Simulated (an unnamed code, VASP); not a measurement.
# CoSi2 in VASP and in the unnamed code

```xyz
3
Lattice="0.0000 2.6799 2.7469 2.6799 0.0000 2.7469 2.6799 2.6799 0.0000" Properties=species:S:1:pos:R:3 pbc="T T T"
Co    0.0000    0.0000    0.0000
Si    1.3400    1.3400    1.3735
Si    4.0199    4.0199    4.1204
```

Change from the starting cell: strain +0.000 along x and y, +0.025 along z, atoms carried along.

Alike in both runs: task single point; functional PBE; k mesh 16 × 16 × 16; occupations gaussian, width 0.15 eV; no spin polarisation.

|  | VASP | unnamed code |
| --- | --- | --- |
| version | VASP 6.6.1 | unnamed code |
| potentials or method | VASP PAW PBE potentials, release 64 (Co, Si) | scalar-relativistic, plane waves, PAW |
| plane-wave cutoff (eV) | 520 | 420 |
| valence electrons in the cell | 17 | 25 |

VASP gave:

```
gap on the k mesh at the Fermi level (eV)                     : none
pressure (GPa)                                                : -4.4
traceless stress, the component that is largest in VASP (GPa) : -1.27
```

Q: What did the unnamed code give for the same quantities?

A: gap on the k mesh at the Fermi level (eV): none; pressure (GPa): -4.1; traceless stress, the component that is largest in VASP (GPa): -1.27.

A gap of «none» marks a metal or a gap that the smearing closes. With one functional, cell and mesh, what is left measures potentials, basis and numerics. VASP's potentials hold 17 valence electrons a cell and the unnamed code's 25, so a difference there can come from the potentials and not from the codes.

Time and hardware:

|  | VASP | unnamed code |
| --- | --- | --- |
| wall time | not given | 20 s |
| run on | 1 core | 2 threads |
| processor | Intel Xeon 6975P-C (Granite Rapids) | Intel Xeon at 2.5 GHz (Skylake/Cascade Lake) |
| launch command | `mpirun -np 1 vasp_std > vasp.out` | `dft run input.yaml --threads 2 --pin off --max-ram 5120MiB --backend cpu --events-out ev --progress --plain --runs-dir out` |

Each time is that of a single run on a host shared with other jobs, which can slow it. A run may also have computed things that aren't shown. The unnamed code was a development build.
